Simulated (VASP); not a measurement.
# NaH3 (Pm-3m) in VASP: further runs

The runs below take NaH3 through single point, with PBE.

Everything below comes from runs of VASP 6.6.1. Logs are shortened: lines on timing, memory, paths and dates and some standing lists are left out, and cuts for length are marked.

**1. The cell of the first run**

The structure is cubic, space group Pm-3m (No. 221). Conventional cell: a = 3.252 Å, b = 3.252 Å, c = 3.252 Å, α = 90.00°, β = 90.00°, γ = 90.00°. Within 3.0 Å of Na (site symmetry m-3m) lie 12 H at 2.30 Å. Within 3.0 Å of H (site symmetry 4/mmm) lie 4 Na at 2.30 Å and 8 H at 2.30 Å.

**2. Single point, PBE**

The input, INCAR:

```
ALGO = Normal ; EDIFF = 1E-6
ENCUT = 500 ; GGA = PE
GGA_COMPAT = F ; ISIF = 2
ISMEAR = 0 ; LASPH = T
LCHARG = T ; LELF = T
LREAL = F ; LVHAR = T
LWAVE = F ; NBANDS = 13
NELM = 120 ; PREC = Accurate
SIGMA = 0.1
```

The input, KPOINTS:

```
k-points
0
Gamma
  14 14 14
```

The input, POSCAR:

```
NaH3
1.0
    3.2524323521      0.0000000000      0.0000000000
    0.0000000000      3.2524323521      0.0000000000
    0.0000000000      0.0000000000      3.2524323521
Na H
1 3
Direct
    0.0000000000      0.0000000000      0.0000000000
    0.0000000000      0.5000000000      0.5000000000
    0.5000000000      0.0000000000      0.5000000000
    0.5000000000      0.5000000000      0.0000000000
```

Potentials or basis: VASP PAW PBE potentials, release 64 (Na_pv, H).

Launch:

```sh
> cat potpaw_PBE.64/Na_pv/POTCAR potpaw_PBE.64/H/POTCAR > POTCAR
> mpirun -np 1 vasp_std > vasp.out
```

OUTCAR:

```text
EDIFF = 1E-6
   ENCUT = 500
   GGA = PE
   ISIF = 2
   ISMEAR = 0
   LASPH = T
   LREAL = F
   NELM = 120
   PREC = Accurate

 ion  position               nearest neighbor table
   1  0.000  0.000  0.000-
   2  0.000  0.500  0.500-
   3  0.500  0.000  0.500-
   4  0.500  0.500  0.000-

  LATTYP: Found a simple cubic cell.
 ALAT       =     3.2524323521

  Lattice vectors:

 A1 = (   3.2524323521,   0.0000000000,   0.0000000000)
 A2 = (   0.0000000000,   3.2524323521,   0.0000000000)
 A3 = (   0.0000000000,   0.0000000000,   3.2524323521)

Analysis of symmetry for initial positions (statically):
=====================================================================
 Subroutine PRICEL returns:
 Original cell was already a primitive cell.

 Routine SETGRP: Setting up the symmetry group for a
 simple cubic supercell.

 Subroutine GETGRP returns: Found 48 space group operations
 (whereof 48 operations were pure point group operations)
 out of a pool of 48 trial point group operations.

The static configuration has the point symmetry O_h .

Analysis of symmetry for dynamics (positions and initial velocities):
=====================================================================
 Subroutine PRICEL returns:
 Original cell was already a primitive cell.

 Routine SETGRP: Setting up the symmetry group for a
 simple cubic supercell.

 Subroutine GETGRP returns: Found 48 space group operations
 (whereof 48 operations were pure point group operations)
 out of a pool of 48 trial point group operations.

The dynamic configuration has the point symmetry O_h .

 Subroutine INISYM returns: Found 48 space group operations
 (whereof 48 operations are pure point group operations),
 and found     1 'primitive' translations

----------------------------------------------------------------------------------------

                                     Primitive cell

  volume of cell :      34.4053

  direct lattice vectors                    reciprocal lattice vectors
     3.252432352  0.000000000  0.000000000     0.307462198  0.000000000  0.000000000
     0.000000000  3.252432352  0.000000000     0.000000000  0.307462198  0.000000000
     0.000000000  0.000000000  3.252432352     0.000000000  0.000000000  0.307462198

  length of vectors
     3.252432352  3.252432352  3.252432352     0.307462198  0.307462198  0.307462198

  position of ions in fractional coordinates (direct lattice)
     0.000000000  0.000000000  0.000000000
     0.000000000  0.500000000  0.500000000
     0.500000000  0.000000000  0.500000000
     0.500000000  0.500000000  0.000000000

  ion indices of the primitive-cell ions
   primitive index   ion index
                 1           1
                 2           2
                 3           3
                 4           4

----------------------------------------------------------------------------------------

 KPOINTS: k-points

Automatic generation of k-mesh.
 Grid dimensions read from file:
 generate k-points for:   14   14   14

 Generating k-lattice:

  Cartesian coordinates                     Fractional coordinates (reciprocal lattice)
     0.021961586  0.000000000  0.000000000     0.071428571  0.000000000  0.000000000
     0.000000000  0.021961586  0.000000000     0.000000000  0.071428571  0.000000000
     0.000000000  0.000000000  0.021961586     0.000000000  0.000000000  0.071428571

  Length of vectors
     0.021961586  0.021961586  0.021961586

  Shift w.r.t. Gamma in fractional coordinates (k-lattice)
     0.000000000  0.000000000  0.000000000

 Subroutine IBZKPT returns following result:
 ===========================================

 Found    120 irreducible k-points:

 Following reciprocal coordinates:
            Coordinates               Weight
  0.000000  0.000000  0.000000      1.000000
  0.071429  0.000000  0.000000      6.000000
  0.142857  0.000000  0.000000      6.000000
  0.214286  0.000000  0.000000      6.000000
  0.285714  0.000000  0.000000      6.000000
  0.357143  0.000000  0.000000      6.000000
[... 16 lines left out ...]
  0.285714  0.214286  0.000000     24.000000
  0.357143  0.214286  0.000000     24.000000
 [... further k-points ...]
   k-points           NKPTS =    120   k-points in BZ     NKDIM =    120   number of bands    NBANDS=     13
   number of dos      NEDOS =    301   number of ions     NIONS =      4
   total plane-waves  NPLWV =  13824
   dimension x,y,z NGX =    24 NGY =   24 NGZ =   24
   dimension x,y,z NGXF=    48 NGYF=   48 NGZF=   48
   ions per type =               1   3
   NGX,Y,Z   is equivalent  to a cutoff of  12.27, 12.27, 12.27 a.u.
   NGXF,Y,Z  is equivalent  to a cutoff of  24.53, 24.53, 24.53 a.u.
 SYSTEM =  unknown system
   PREC   = accura    normal or accurate (medium, high low for compatibility)
   ISTART =      0    job   : 0-new  1-cont  2-samecut
   ICHARG =      2    charge: 1-file 2-atom 10-const
   ISPIN  =      1    spin polarized calculation?
   LNONCOLLINEAR =      F non collinear calculations
   LSORBIT =      F    spin-orbit coupling
   LASPH  =      T    aspherical Exc in radial PAW
   ENCUT  =  500.0 eV  36.75 Ry    6.06 a.u.   5.93  5.93  5.93*2*pi/ulx,y,z
   NELM   =    120;   NELMIN=  2; NELMDL= -5     # of ELM steps
   EDIFF  = 0.1E-05   stopping-criterion for ELM
   LREAL  =      F    real-space projection
   EDIFFG = 0.1E-04   stopping-criterion for IOM
   NSW    =      0    number of steps for IOM
   IBRION =     -1    ionic relax: 0-MD 1-quasi-New 2-CG
   NFREE  =      0    steps in history (QN), initial steepest desc. (CG)
   ISIF   =      2    stress and relaxation
   ISYM   =      2    0-nonsym 1-usesym 2-fastsym
   POTIM  = 0.5000    time-step for ionic-motion
   TEBEG  =    0.0;   TEEND  =   0.0 temperature during run
   PSTRESS=    0.0 pullay stress
   NELECT =      10.0000    total number of electrons
   NUPDOWN=      -1.0000    fix difference up-down
   EMIN   =  10.00;   EMAX   =-10.00  energy-range for DOS
   EFERMI =   0.00;   METHOD = LEGACY
   ISMEAR =     0;   SIGMA  =   0.10  broadening in eV -4-tet -1-fermi 0-gaus
   EFERMI_NEDOS =   21; number of points for ismear=-14 and -15
   IALGO  =     38    algorithm
   IMIX   =      4    mixing-type and parameters
     AMIX     =   0.40;   BMIX     =  1.00
     AMIX_MAG =   1.60;   BMIX_MAG =  1.00
  volume/ion in A,a.u.               =       8.60        58.04
  Fermi-wavevector in a.u.,A,eV,Ry     =   1.084426  2.049268 16.000174  1.175980
  Thomas-Fermi vector in A             =   2.220516
   LORBIT       =      0    0 simple, 1 ext, 2 COOP (PROOUT), +10 PAW based schemes
   GGA     = PE    functional components
   LHFCALC =     F    Hartree Fock is set to
   AEXX    =    0.0000 exact exchange contribution
   IVDW    =     0    specifies the selected vdW correction
   LEPSILON=     F    determine dielectric tensor
   LRPA    =     F    only Hartree local field effects (RPA)
 non-spin polarized calculation
 Gauss-broadening in eV      SIGMA  =   0.10
  energy-cutoff  :      500.00
  volume of cell :       34.41
 maximum number of plane-waves:       912
 NGX is ok and might be reduce to    24

 number of electron      10.0000000 magnetization

 number of electron       9.9999984 magnetization

 Free energy of the ion-electron system (eV)
  ---------------------------------------------------
  ext. energy  EPLUGINS =         0.00000000
  ---------------------------------------------------
  free energy    TOTEN  =        -7.93297719 eV

  energy without entropy =       -7.92984805  energy(sigma->0) =       -7.93141262

 E-fermi :  -0.7617     XC(G=0):  -8.7114

 val. band max:       -0.7967545266   @ k =   0.5000   0.3571   0.3571
 cond. band min:      -0.7491481944   @ k =   0.2857   0.2143   0.2143
 fundamental gap:      0.0476063322
 Fermi energy:        -0.7617199765

 k-point     1 :       0.0000    0.0000    0.0000
  band No.  band energies     occupation
      1     -22.6989      2.00000
      2     -22.6989      2.00000
      3     -22.6989      2.00000
      4      -7.3608      2.00000
      5       1.2377      0.00000
      6       1.2377      0.00000
      7       9.5829      0.00000
      8       9.5829      0.00000
      9       9.5829      0.00000
     10      12.7101      0.00000
     11      16.7654      0.00000
     12      16.7654      0.00000
     13      21.4007      0.00000

 k-point     2 :       0.0714    0.0000    0.0000
  band No.  band energies     occupation
      1     -22.7039      2.00000
      2     -22.6985      2.00000
      3     -22.6985      2.00000
      4      -7.2930      2.00000
      5       1.0389      0.00000
      6       1.2715      0.00000
      7       9.4999      0.00000
      8       9.6401      0.00000
      9       9.6401      0.00000
     10      13.1361      0.00000
     11      16.2033      0.00000
     12      16.7725      0.00000
     13      20.1007      0.00000

 k-point     3 :       0.1429    0.0000    0.0000
  band No.  band energies     occupation
      1     -22.7177      2.00000
      2     -22.6974      2.00000
      3     -22.6974      2.00000
      4      -7.0920      2.00000
      5       0.4903      0.00000
      6       1.3691      0.00000
      7       9.4102      0.00000
      8       9.8109      0.00000
      9       9.8109      0.00000
     10      14.1618      0.00000
     11      15.0740      0.00000
     12      16.7661      0.00000
     13      18.6400      0.00000

 k-point     4 :       0.2143    0.0000    0.0000
  band No.  band energies     occupation
      1     -22.7375      2.00000
      2     -22.6957      2.00000
      3     -22.6957      2.00000
      4      -6.7625      2.00000
      5      -0.2962      0.00000
      6       1.5175      0.00000
      7       9.4715      0.00000
      8      10.0931      0.00000
      9      10.0931      0.00000
     10      13.9042      0.00000
     11      15.2694      0.00000
     12      16.7420      0.00000
     13      17.2626      0.00000

 k-point     5 :       0.2857    0.0000    0.0000
  band No.  band energies     occupation
      1     -22.7594      2.00000
      2     -22.6939      2.00000
      3     -22.6939      2.00000
      4      -6.3143      2.00000
      5      -1.2011      2.00000
      6       1.6939      0.00000
      7       9.6925      0.00000
      8      10.4801      0.00000
      9      10.4801      0.00000
     10      12.8781      0.00000
     11      15.4803      0.00000
     12      16.0090      0.00000
     13      16.0090      0.00000
[... 257 lines left out ...]
 k-point    22 :       0.2143    0.2143    0.0000
  band No.  band energies     occupation
      1     -22.7356      2.00000
      2     -22.7298      2.00000
      3     -22.6926      2.00000
      4      -6.1852      2.00000
      5      -0.4110      0.00000
      6       0.6486      0.00000
      7       7.9878      0.00000
      8      10.6180      0.00000
      9      11.6602      0.00000
     10      12.2559      0.00000
     11      16.1569      0.00000
     12      16.3754      0.00000
     13      16.8410      0.00000

 k-point    23 :       0.2857    0.2143    0.0000
  band No.  band energies     occupation
      1     -22.7541      2.00000
      2     -22.7296      2.00000
      3     -22.6908      2.00000
      4      -5.7523      2.00000
      5      -0.9864      1.99852
      6       0.6046      0.00000
      7       7.8350      0.00000
      8      10.8724      0.00000
      9      11.0175      0.00000
     10      12.4041      0.00000
     11      15.9656      0.00000
     12      16.0805      0.00000
     13      16.7501      0.00000

 k-point    24 :       0.3571    0.2143    0.0000
  band No.  band energies     occupation
      1     -22.7727      2.00000
      2     -22.7273      2.00000
      3     -22.6891      2.00000
      4      -5.2241      2.00000
      5      -1.7729      2.00000
      6       0.7341      0.00000
      7       7.7148      0.00000
      8      10.4705      0.00000
      9      11.5102      0.00000
     10      12.1499      0.00000
     11      15.1627      0.00000
     12      15.7916      0.00000
     13      17.1403      0.00000

 [... further k-points ...]

------------------------ aborting loop because EDIFF is reached ----------------------------------------

  FORCE on cell =-STRESS in cart. coord.  units (eV):
  Direction    XX          YY          ZZ          XY          YZ          ZX
  --------------------------------------------------------------------------------------
  -------------------------------------------------------------------------------------
  Total       -0.0352062     -0.0352062     -0.0352062     -0.0000000      0.0000000     -0.0000000
  in kB       -1.6394753     -1.6394753     -1.6394753     -0.0000000      0.0000000     -0.0000000
  external PRESSURE =      -1.6394753 kB  Pullay stress =       0.0000000 kB

 VOLUME and BASIS-vectors are now :
 -----------------------------------------------------------------------------
  energy-cutoff  :      500.00
  volume of cell :       34.41
      direct lattice vectors                 reciprocal lattice vectors
     3.252432352  0.000000000  0.000000000     0.307462198  0.000000000  0.000000000
     0.000000000  3.252432352  0.000000000     0.000000000  0.307462198  0.000000000
     0.000000000  0.000000000  3.252432352     0.000000000  0.000000000  0.307462198

 POSITION                                       TOTAL-FORCE (eV/Angst)
 -----------------------------------------------------------------------------------
      0.00000      0.00000      0.00000         0.000000      0.000000      0.000000
      0.00000      1.62622      1.62622         0.000000      0.000000      0.000000
      1.62622      0.00000      1.62622         0.000000      0.000000      0.000000
      1.62622      1.62622      0.00000         0.000000      0.000000      0.000000
 -----------------------------------------------------------------------------------
    total drift:                                0.000000      0.000000     -0.000000

  FREE ENERGIE OF THE ION-ELECTRON SYSTEM (eV)
  ---------------------------------------------------
  free  energy   TOTEN  =        -7.9329771899 eV

  energy  without entropy=       -7.9298480467  energy(sigma->0) =       -7.93141262
```

It took 22 s on 1 thread of Intel Xeon 8481C, shared host; peak memory 0.16 GiB.

Results:

```yaml
Free_energy: -7.9330 eV
Pressure: -0.2 GPa
Band_gap_on_the_k_mesh: zero (bands 5 and 6 overlap by 3.25 eV)
```

Levels at points of the mesh, in eV from the Fermi level:
```csv
k point,band 1,band 2,band 3,band 4,band 5,band 6,band 7,band 8,band 9,band 10
"(0.00, 0.00, 0.00)",-21.94,-21.94,-21.94,-6.60,2.00,2.00,10.34,10.34,10.34,13.47
"(0.50, 0.00, 0.00)",-22.04,-21.93,-21.93,-4.07,-2.62,2.80,11.22,12.16,12.47,12.47
"(0.50, 0.50, 0.00)",-22.02,-22.02,-21.92,-1.53,-1.25,-1.25,5.41,12.72,12.95,12.95
"(0.50, 0.50, 0.50)",-22.00,-22.00,-22.00,-0.48,-0.48,-0.48,7.04,7.20,7.20,7.20
```

**3. Single point, PBE**

The input, INCAR:

```
SYSTEM = NaH3
PREC     = Accurate       ! precision mode
ENCUT    = 500            ! plane-wave cutoff, eV
EDIFF    = 1E-6           ! SCF threshold, eV
ISMEAR   = 0              ! smearing method
SIGMA    = 0.1            ! smearing width, eV
LREAL    = .FALSE.        ! projectors in reciprocal space
LASPH    = .TRUE.         ! aspherical terms in the spheres
NELM     = 120            ! most SCF steps
ALGO     = Normal         ! electronic algorithm
ISIF     = 2              ! what is computed and relaxed
LWAVE    = .FALSE.        ! write WAVECAR
LCHARG   = .FALSE.        ! write CHGCAR
GGA      = PE             ! functional
NBANDS   = 13             ! bands
GGA_COMPAT= .FALSE.
```

The input, KPOINTS:

```
regular mesh
0
G
  14 14 14
  0 0 0
```

POSCAR is that of step 2.

Potentials or basis: VASP PAW PBE potentials, release 64 (Na_pv, H).

Launch:

```sh
> cat potpaw_PBE.64/Na_pv/POTCAR potpaw_PBE.64/H/POTCAR > POTCAR
> mpirun -np 1 vasp_std > vasp.out
```

Wall time 34 s (1 thread of Intel Xeon 8481C, shared host); peak memory 0.16 GiB.

It converged, with:

```
Free energy            : -7.9330 eV
Pressure               : -0.2 GPa
Band gap on the k mesh : zero (bands 5 and 6 overlap by 3.25 eV)
```

Levels at points of the mesh, in eV from the Fermi level:
```tsv
k point	band 1	band 2	band 3	band 4	band 5	band 6	band 7	band 8	band 9	band 10
(0.00, 0.00, 0.00)	-21.94	-21.94	-21.94	-6.60	2.00	2.00	10.34	10.34	10.34	13.47
(0.50, 0.00, 0.00)	-22.04	-21.93	-21.93	-4.07	-2.62	2.80	11.22	12.16	12.47	12.47
(0.50, 0.50, 0.00)	-22.02	-22.02	-21.92	-1.53	-1.25	-1.25	5.41	12.72	12.95	12.95
(0.50, 0.50, 0.50)	-22.00	-22.00	-22.00	-0.48	-0.48	-0.48	7.04	7.20	7.20	7.20
```

The gap in the log of VASP goes by the Fermi energy; the results here count the filled bands.